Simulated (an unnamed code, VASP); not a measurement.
**Two plane-wave programs on Ba2SrP2**

```
Ba Sr P
1.0
     5.10862    0.00000    0.00000
    -2.55431    4.42420    0.00000
     0.00000    0.00000   15.98322
Ba Sr P
4 2 4
Direct
  0.66667 0.33333 0.17401
  0.66667 0.33333 0.67401
  0.00000 0.00000 0.49907
  0.00000 0.00000 0.99907
  0.33333 0.66667 0.32767
  0.33333 0.66667 0.82767
  0.33333 0.66667 0.11769
  0.33333 0.66667 0.61769
  0.66667 0.33333 0.38156
  0.66667 0.33333 0.88156
```

Alike in both runs: task single point; functional PBE; k mesh 3 × 3 × 1; occupations gaussian, width 0.1 eV; no spin polarisation.

|  | VASP | unnamed code |
| --- | --- | --- |
| version | VASP 6.6.1 | unnamed code |
| potentials or method | VASP PAW PBE potentials, release 64 (Ba_sv, Sr_sv, P) | scalar-relativistic, plane waves, PAW |
| plane-wave cutoff (eV) | 520 | 420 |
| valence electrons in the cell | 80 | 80 |

```csv
,VASP,unnamed code,unnamed code less VASP
gap on the k mesh at the Fermi level (eV),1.32,1.32,-0.004
least direct gap on the mesh (eV),1.32,1.32,-0.004
pressure (GPa),0.3,-0.1,-0.39
rms of the force components (eV/Å),0.015,0.006,-0.0088
```

Atom by atom the forces differ by 0.014 eV/Å (rms over components).

The k mesh is coarse, so the values compare programs but aren't converged. Spin-orbit coupling is off throughout.

Cost of the runs:

|  | VASP | unnamed code |
| --- | --- | --- |
| wall time | not given | 2.2 s |
| run on | 1 core | 1 thread |
| processor | Intel Xeon 6975P-C (Granite Rapids) | AMD EPYC 9R45 (Zen 5) |
| launch command | `mpirun -np 1 vasp_std > vasp.out` | `dft run input.yaml --threads 1 --pin off --max-ram 2560MiB --backend cpu --events-out ev --progress --plain --runs-dir out` |

Each run was timed once on a shared host, so it is rough. A time includes anything else that the run computed. The unnamed code was a development build.
